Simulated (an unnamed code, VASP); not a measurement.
WC: VASP beside the unnamed code

```
CELL_PARAMETERS angstrom
0.00000 2.19268 2.19268
2.19268 0.00000 2.19268
2.19268 2.19268 0.00000
ATOMIC_POSITIONS crystal
W 0.95163 0.00000 0.00000
C 0.50000 0.50000 0.50000
```

Change from the starting cell: all W atoms moved +0.150 Å, as atom 1 towards its neighbour atom 1 (W) at 3.101 Å.

Alike in both runs: task single point; functional r2SCAN; k mesh 18 × 18 × 18; occupations gaussian, width 0.15 eV; no spin polarisation.

```csv
,VASP,unnamed code
version,VASP 6.6.1,unnamed code
potentials or method,"VASP PAW PBE potentials, release 64 (W_sv, C)","scalar-relativistic, plane waves, PAW"
plane-wave cutoff (eV),520,500
valence electrons in the cell,18,18
```

```csv
,VASP,unnamed code,unnamed code less VASP
gap on the k mesh at the Fermi level (eV),none,none,-
pressure (GPa),0.0,-1.7,-1.69
"traceless stress, the component that is largest in VASP (GPa)",-3.83,-3.71,+0.119
rms of the force components (eV/Å),0.584,0.578,-0.0065
```

VASP's potentials were made for PBE, not for r2SCAN. Atom by atom the forces differ by 0.007 eV/Å (rms over components). A gap of «none» marks a metal or a gap that the smearing closes.

Neither program's run includes spin-orbit coupling.

Run times:

|  | VASP | unnamed code |
| --- | --- | --- |
| wall time | not given | 37 s |
| run on | 1 core | 1 thread |
| processor | virtual AMD Turin | Intel Xeon at 2.7 GHz |
| launch command | `mpirun -np 1 vasp_std > vasp.out` | `dft run input.yaml --threads 1 --pin off --max-ram 2560MiB --backend cpu --events-out ev --progress --plain --runs-dir out` |

Each run was timed once on a host shared with other jobs, which can slow it. A run may also have computed things that aren't shown. The unnamed code was a development build.
